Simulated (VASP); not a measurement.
# LuMnCdF (P4/nmm) in VASP: further runs

The runs below take LuMnCdF through single point, with PBE.

Everything below comes from runs of VASP 6.6.1. Logs are shortened: lines on timing, memory, paths and dates and some standing lists are left out, and cuts for length are marked.

### 1 The cell of the first run

It takes space group P4/nmm (No. 129, tetragonal). Conventional cell: a = 4.107 Å, b = 4.107 Å, c = 9.340 Å, α = 90.00°, β = 90.00°, γ = 90.00°. Within 3.4 Å of Lu (site symmetry 4mm) lie 4 F at 2.58 Å and 4 Cd at 3.40 Å. Mn (site symmetry -4m2) has 4 Cd at 2.46 Å and 4 Mn at 2.90 Å within 3.2 Å. Within 3.2 Å of Cd (site symmetry 4mm) lie 4 Mn at 2.46 Å. Within 3.4 Å of F (site symmetry -4m2) lie 4 Lu at 2.58 Å and 4 F at 2.90 Å.

### 2 Single point, PBE

INCAR reads:

```
PREC = Accurate
ENCUT = 600
EDIFF = 1E-6
ISMEAR = -1
SIGMA = 0.1
LREAL = False
LASPH = True
NELM = 120
ALGO = Normal
ISIF = 2
LWAVE = False
LCHARG = False
GGA = PE
NBANDS = 67
GGA_COMPAT = False
```

KPOINTS reads:

```
regular mesh
0
Gamma
  5 5 2
```

POSCAR reads:

```
LuMnCdF
1.0
    4.1071900000      0.0000000000      0.0000000000
    0.0000000000      4.1071900000      0.0000000000
    0.0000000000      0.0000000000      9.3400840000
Lu Mn Cd F
2 2 2 2
Direct
    0.2500000000      0.2500000000      0.3334300000
    0.7500000000      0.7500000000      0.6665700000
    0.2500000000      0.7500000000      0.0000000000
    0.7500000000      0.2500000000      0.0000000000
    0.7500000000      0.7500000000      0.1444000000
    0.2500000000      0.2500000000      0.8556000000
    0.2500000000      0.7500000000      0.5000000000
    0.7500000000      0.2500000000      0.5000000000
```

Potentials or basis: VASP PAW PBE potentials, release 64 (Lu, Mn_pv, Cd, F).

The run is started by

```console
> cat potpaw_PBE.64/Lu/POTCAR potpaw_PBE.64/Mn_pv/POTCAR potpaw_PBE.64/Cd/POTCAR potpaw_PBE.64/F/POTCAR > POTCAR
> mpirun -np 1 vasp_std > vasp.out
```

OUTCAR:

```text
PREC = Accurate
   ENCUT = 600
   EDIFF = 1E-6
   ISMEAR = -1
   LREAL = False
   LASPH = True
   NELM = 120
   ISIF = 2
   GGA = PE

 ion  position               nearest neighbor table
   1  0.250  0.250  0.333-   7 2.58   8 2.58   7 2.58   8 2.58   5 3.40   5 3.40   5 3.40   5 3.40

   2  0.750  0.750  0.667-   7 2.58   8 2.58   8 2.58   7 2.58   6 3.40   6 3.40   6 3.40   6 3.40

   3  0.250  0.750  0.000-   5 2.46   6 2.46   6 2.46   5 2.46   4 2.90   4 2.90   4 2.90   4 2.90

   4  0.750  0.250  0.000-   5 2.46   6 2.46   5 2.46   6 2.46   3 2.90   3 2.90   3 2.90   3 2.90

   5  0.750  0.750  0.144-   3 2.46   4 2.46   4 2.46   3 2.46   1 3.40   1 3.40   1 3.40   1 3.40

   6  0.250  0.250  0.856-   3 2.46   4 2.46   3 2.46   4 2.46   2 3.40   2 3.40   2 3.40   2 3.40

   7  0.250  0.750  0.500-   1 2.58   2 2.58   1 2.58   2 2.58
   8  0.750  0.250  0.500-   1 2.58   2 2.58   2 2.58   1 2.58

  LATTYP: Found a simple tetragonal cell.
 ALAT       =     4.1071900000
 C/A-ratio  =     2.2740813062

  Lattice vectors:

 A1 = (   4.1071900000,   0.0000000000,   0.0000000000)
 A2 = (   0.0000000000,   4.1071900000,   0.0000000000)
 A3 = (   0.0000000000,   0.0000000000,   9.3400840000)

Analysis of symmetry for initial positions (statically):
=====================================================================
 Subroutine PRICEL returns:
 Original cell was already a primitive cell.

 Routine SETGRP: Setting up the symmetry group for a
 simple tetragonal supercell.

 Subroutine GETGRP returns: Found 16 space group operations
 (whereof  4 operations were pure point group operations)
 out of a pool of 16 trial point group operations.

The static configuration has the point symmetry C_2h.
 The point group associated with its full space group is D_4h.

Analysis of symmetry for dynamics (positions and initial velocities):
=====================================================================
 Subroutine PRICEL returns:
 Original cell was already a primitive cell.

 Routine SETGRP: Setting up the symmetry group for a
 simple tetragonal supercell.

 Subroutine GETGRP returns: Found 16 space group operations
 (whereof  4 operations were pure point group operations)
 out of a pool of 16 trial point group operations.

The dynamic configuration has the point symmetry C_2h.
 The point group associated with its full space group is D_4h.

 Subroutine INISYM returns: Found 16 space group operations
 (whereof  4 operations are pure point group operations),
 and found     1 'primitive' translations

----------------------------------------------------------------------------------------

                                     Primitive cell

  volume of cell :     157.5580

  direct lattice vectors                    reciprocal lattice vectors
     4.107190000  0.000000000  0.000000000     0.243475466  0.000000000  0.000000000
     0.000000000  4.107190000  0.000000000     0.000000000  0.243475466  0.000000000
     0.000000000  0.000000000  9.340084000     0.000000000  0.000000000  0.107065418

  length of vectors
     4.107190000  4.107190000  9.340084000     0.243475466  0.243475466  0.107065418

  position of ions in fractional coordinates (direct lattice)
     0.250000000  0.250000000  0.333430000
     0.750000000  0.750000000  0.666570000
     0.250000000  0.750000000  0.000000000
     0.750000000  0.250000000  0.000000000
     0.750000000  0.750000000  0.144400000
     0.250000000  0.250000000  0.855600000
     0.250000000  0.750000000  0.500000000
     0.750000000  0.250000000  0.500000000

  ion indices of the primitive-cell ions
   primitive index   ion index
                 1           1
                 2           2
                 3           3
                 4           4
                 5           5
                 6           6
                 7           7
                 8           8

----------------------------------------------------------------------------------------

 KPOINTS: regular mesh

Automatic generation of k-mesh.
 Grid dimensions read from file:
 generate k-points for:    5    5    2

 Generating k-lattice:

  Cartesian coordinates                     Fractional coordinates (reciprocal lattice)
     0.048695093  0.000000000  0.000000000     0.200000000  0.000000000  0.000000000
     0.000000000  0.048695093  0.000000000     0.000000000  0.200000000  0.000000000
     0.000000000  0.000000000  0.053532709     0.000000000  0.000000000  0.500000000

  Length of vectors
     0.048695093  0.048695093  0.053532709

  Shift w.r.t. Gamma in fractional coordinates (k-lattice)
     0.000000000  0.000000000  0.000000000

 Subroutine IBZKPT returns following result:
 ===========================================

 Found     12 irreducible k-points:

 Following reciprocal coordinates:
            Coordinates               Weight
  0.000000  0.000000  0.000000      1.000000
  0.200000  0.000000  0.000000      4.000000
  0.400000  0.000000  0.000000      4.000000
  0.200000  0.200000  0.000000      4.000000
  0.400000  0.200000  0.000000      8.000000
  0.400000  0.400000  0.000000      4.000000
  0.000000  0.000000  0.500000      1.000000
  0.200000  0.000000  0.500000      4.000000
  0.400000  0.000000  0.500000      4.000000
  0.200000  0.200000  0.500000      4.000000
  0.400000  0.200000  0.500000      8.000000
  0.400000  0.400000  0.500000      4.000000
   k-points           NKPTS =     12   k-points in BZ     NKDIM =     12   number of bands    NBANDS=     67
   number of dos      NEDOS =    301   number of ions     NIONS =      8
   total plane-waves  NPLWV = 103680
   dimension x,y,z NGX =    36 NGY =   36 NGZ =   80
   dimension x,y,z NGXF=    72 NGYF=   72 NGZF=  160
   ions per type =               2   2   2   2
   NGX,Y,Z   is equivalent  to a cutoff of  14.57, 14.57, 14.24 a.u.
   NGXF,Y,Z  is equivalent  to a cutoff of  29.14, 29.14, 28.48 a.u.
 SYSTEM =  unknown system
   PREC   = accura    normal or accurate (medium, high low for compatibility)
   ISTART =      0    job   : 0-new  1-cont  2-samecut
   ICHARG =      2    charge: 1-file 2-atom 10-const
   ISPIN  =      1    spin polarized calculation?
   LNONCOLLINEAR =      F non collinear calculations
   LSORBIT =      F    spin-orbit coupling
   LASPH  =      T    aspherical Exc in radial PAW
   ENCUT  =  600.0 eV  44.10 Ry    6.64 a.u.   8.20  8.20 18.65*2*pi/ulx,y,z
   NELM   =    120;   NELMIN=  2; NELMDL= -5     # of ELM steps
   EDIFF  = 0.1E-05   stopping-criterion for ELM
   LREAL  =      F    real-space projection
[... 7 lines left out ...]
   TEBEG  =    0.0;   TEEND  =   0.0 temperature during run
   PSTRESS=    0.0 pullay stress
   NELECT =     114.0000    total number of electrons
   NUPDOWN=      -1.0000    fix difference up-down
   EMIN   =  10.00;   EMAX   =-10.00  energy-range for DOS
   EFERMI =   0.00;   METHOD = LEGACY
   ISMEAR =    -1;   SIGMA  =   0.10  broadening in eV -4-tet -1-fermi 0-gaus
   EFERMI_NEDOS =   21; number of points for ismear=-14 and -15
   IALGO  =     38    algorithm
   IMIX   =      4    mixing-type and parameters
     AMIX     =   0.40;   BMIX     =  1.00
     AMIX_MAG =   1.60;   BMIX_MAG =  1.00
  volume/ion in A,a.u.               =      19.69       132.91
  Fermi-wavevector in a.u.,A,eV,Ry     =   1.469703  2.777336 29.388961  2.160028
  Thomas-Fermi vector in A             =   2.585049
   LORBIT       =      0    0 simple, 1 ext, 2 COOP (PROOUT), +10 PAW based schemes
   GGA     = PE    functional components
   LHFCALC =     F    Hartree Fock is set to
   AEXX    =    0.0000 exact exchange contribution
   IVDW    =     0    specifies the selected vdW correction
   LEPSILON=     F    determine dielectric tensor
   LRPA    =     F    only Hartree local field effects (RPA)
 non-spin polarized calculation
  energy-cutoff  :      600.00
  volume of cell :      157.56
 maximum number of plane-waves:      5294
 NGX is ok and might be reduce to    36
   NGX = 17   NGY = 17   NGZ = 37

 number of electron     113.9999992 magnetization

 Free energy of the ion-electron system (eV)
  ---------------------------------------------------
  ext. energy  EPLUGINS =         0.00000000
  ---------------------------------------------------
  free energy    TOTEN  =       -36.70439523 eV

  energy without entropy =      -36.33014525  energy(sigma->0) =      -36.51727024

 E-fermi :   3.5411     XC(G=0): -10.5936

 val. band max:        3.5333758560   @ k =   0.0000   0.0000   0.5000
 cond. band min:       3.5443656600   @ k =   0.4000   0.0000   0.0000
 fundamental gap:      0.0109898039
 Fermi energy:         3.5411473140

 k-point     1 :       0.0000    0.0000    0.0000
  band No.  band energies     occupation
      1     -54.6175      2.00000
      2     -54.6164      2.00000
      3     -44.1382      2.00000
      4     -44.1382      2.00000
      5     -44.0775      2.00000
      6     -44.0629      2.00000
[... 59 lines left out ...]
     66       5.8642      0.00000
     67       6.2705      0.00000

 k-point     2 :       0.2000    0.0000    0.0000
  band No.  band energies     occupation
      1     -54.6171      2.00000
      2     -54.6163      2.00000
      3     -44.1314      2.00000
      4     -44.1310      2.00000
      5     -44.0759      2.00000
      6     -44.0705      2.00000
[... 59 lines left out ...]
     66       5.5747      0.00000
     67       6.2166      0.00000

 k-point     3 :       0.4000    0.0000    0.0000
  band No.  band energies     occupation
      1     -54.6164      2.00000
      2     -54.6161      2.00000
      3     -44.1132      2.00000
      4     -44.1122      2.00000
      5     -44.0900      2.00000
      6     -44.0890      2.00000
[... 59 lines left out ...]
     66       5.5697      0.00000
     67       6.4533      0.00000

 k-point     4 :       0.2000    0.2000    0.0000
  band No.  band energies     occupation
      1     -54.6168      2.00000
      2     -54.6161      2.00000
      3     -44.1411      2.00000
      4     -44.1101      2.00000
      5     -44.0919      2.00000
      6     -44.0746      2.00000
[... 59 lines left out ...]
     66       5.4996      0.00000
     67       5.7899      0.00000

 k-point     5 :       0.4000    0.2000    0.0000
  band No.  band energies     occupation
      1     -54.6162      2.00000
      2     -54.6159      2.00000
      3     -44.1358      2.00000
      4     -44.1170      2.00000
      5     -44.0855      2.00000
      6     -44.0713      2.00000
[... 59 lines left out ...]
     66       5.8014      0.00000
     67       5.9009      0.00000

 k-point     6 :       0.4000    0.4000    0.0000
  band No.  band energies     occupation
      1     -54.6157      2.00000
      2     -54.6156      2.00000
      3     -44.1457      2.00000
      4     -44.1386      2.00000
      5     -44.0698      2.00000
      6     -44.0684      2.00000
[... 59 lines left out ...]
     66       6.1042      0.00000
     67       6.2175      0.00000

 k-point     7 :       0.0000    0.0000    0.5000
  band No.  band energies     occupation
      1     -54.6175      2.00000
      2     -54.6164      2.00000
      3     -44.1382      2.00000
      4     -44.1382      2.00000
      5     -44.0775      2.00000
      6     -44.0629      2.00000
[... 59 lines left out ...]
     66       5.8637      0.00000
     67       5.9846      0.00000

 k-point     8 :       0.2000    0.0000    0.5000
  band No.  band energies     occupation
      1     -54.6171      2.00000
      2     -54.6163      2.00000
      3     -44.1314      2.00000
      4     -44.1310      2.00000
      5     -44.0759      2.00000
      6     -44.0705      2.00000
[... 59 lines left out ...]
     66       5.9063      0.00000
     67       5.9537      0.00000

 k-point     9 :       0.4000    0.0000    0.5000
  band No.  band energies     occupation
      1     -54.6164      2.00000
      2     -54.6161      2.00000
      3     -44.1132      2.00000
      4     -44.1122      2.00000
      5     -44.0900      2.00000
      6     -44.0890      2.00000
[... 59 lines left out ...]
     66       5.9904      0.00000
     67       6.3317      0.00000

 k-point    10 :       0.2000    0.2000    0.5000
  band No.  band energies     occupation
      1     -54.6168      2.00000
      2     -54.6161      2.00000
      3     -44.1411      2.00000
      4     -44.1101      2.00000
      5     -44.0919      2.00000
      6     -44.0746      2.00000
[... 59 lines left out ...]
     66       5.9996      0.00000
     67       6.2241      0.00000

 k-point    11 :       0.4000    0.2000    0.5000
  band No.  band energies     occupation
      1     -54.6162      2.00000
      2     -54.6159      2.00000
      3     -44.1358      2.00000
      4     -44.1170      2.00000
      5     -44.0855      2.00000
      6     -44.0713      2.00000
[... 59 lines left out ...]
     66       5.8704      0.00000
     67       6.1276      0.00000

 k-point    12 :       0.4000    0.4000    0.5000
  band No.  band energies     occupation
      1     -54.6157      2.00000
      2     -54.6156      2.00000
      3     -44.1457      2.00000
      4     -44.1386      2.00000
      5     -44.0698      2.00000
      6     -44.0684      2.00000
[... 59 lines left out ...]
     66       6.3143      0.00000
     67       6.3839      0.00000

------------------------ aborting loop because EDIFF is reached ----------------------------------------

  FORCE on cell =-STRESS in cart. coord.  units (eV):
  Direction    XX          YY          ZZ          XY          YZ          ZX
  --------------------------------------------------------------------------------------
  -------------------------------------------------------------------------------------
  Total       -3.3218770     -3.3218770     -5.5456795      0.0000000      0.0000000      0.0000000
  in kB      -33.7795421    -33.7795421    -56.3929719      0.0000000      0.0000000      0.0000000
  external PRESSURE =     -41.3173521 kB  Pullay stress =       0.0000000 kB

 VOLUME and BASIS-vectors are now :
 -----------------------------------------------------------------------------
  energy-cutoff  :      600.00
  volume of cell :      157.56
      direct lattice vectors                 reciprocal lattice vectors
     4.107190000  0.000000000  0.000000000     0.243475466  0.000000000  0.000000000
     0.000000000  4.107190000  0.000000000     0.000000000  0.243475466  0.000000000
     0.000000000  0.000000000  9.340084000     0.000000000  0.000000000  0.107065418

 POSITION                                       TOTAL-FORCE (eV/Angst)
 -----------------------------------------------------------------------------------
      1.02680      1.02680      3.11426        -0.000000     -0.000000     -0.792162
      3.08039      3.08039      6.22582         0.000000      0.000000      0.792162
      1.02680      3.08039      0.00000         0.000000     -0.000000     -0.000000
      3.08039      1.02680      0.00000         0.000000     -0.000000      0.000000
      3.08039      3.08039      1.34871         0.000000     -0.000000      3.417558
      1.02680      1.02680      7.99138        -0.000000     -0.000000     -3.417558
      1.02680      3.08039      4.67004         0.000000     -0.000000      0.000000
      3.08039      1.02680      4.67004         0.000000     -0.000000      0.000000
 -----------------------------------------------------------------------------------
    total drift:                                0.000000      0.000000     -0.000000

  FREE ENERGIE OF THE ION-ELECTRON SYSTEM (eV)
  ---------------------------------------------------
  free  energy   TOTEN  =       -36.7043952306 eV

  energy  without entropy=      -36.3301452495  energy(sigma->0) =      -36.51727024
```

Wall time 3.2 min (1 thread of AMD EPYC 7R13 (Zen 3), shared host); peak memory 0.38 GiB.

Results:

| Quantity | Value |
| --- | --- |
| Free energy | -36.7044 eV |
| Pressure | -4.1 GPa |
| Largest force | 3.418 eV/Å |
| Band gap on the k mesh | zero (bands 57 and 58 overlap by 0.37 eV) |

Forces on the atoms (eV/Å):
```
Lu   0.000  0.000 -0.792
Lu   0.000  0.000  0.792
Mn   0.000  0.000  0.000
Mn   0.000  0.000  0.000
Cd   0.000  0.000  3.418
Cd   0.000  0.000 -3.418
F    0.000  0.000  0.000
F    0.000  0.000  0.000
```

Stress tensor (GPa, compression positive):
```
-3.38  0.00  0.00
 0.00 -3.38  0.00
 0.00  0.00 -5.64
```

Caveat: the cell stands under tension; spin-orbit coupling is left out, which moves the levels of the heavy elements; the run has no spin polarisation; forces of over 1 eV/Å act on the atoms, so gaps and moduli don't describe the material at rest. With open d or f shells a metallic result of PBE can be an artefact of self-interaction; +U or a hybrid may open a gap.

[end of part 1 of 2]
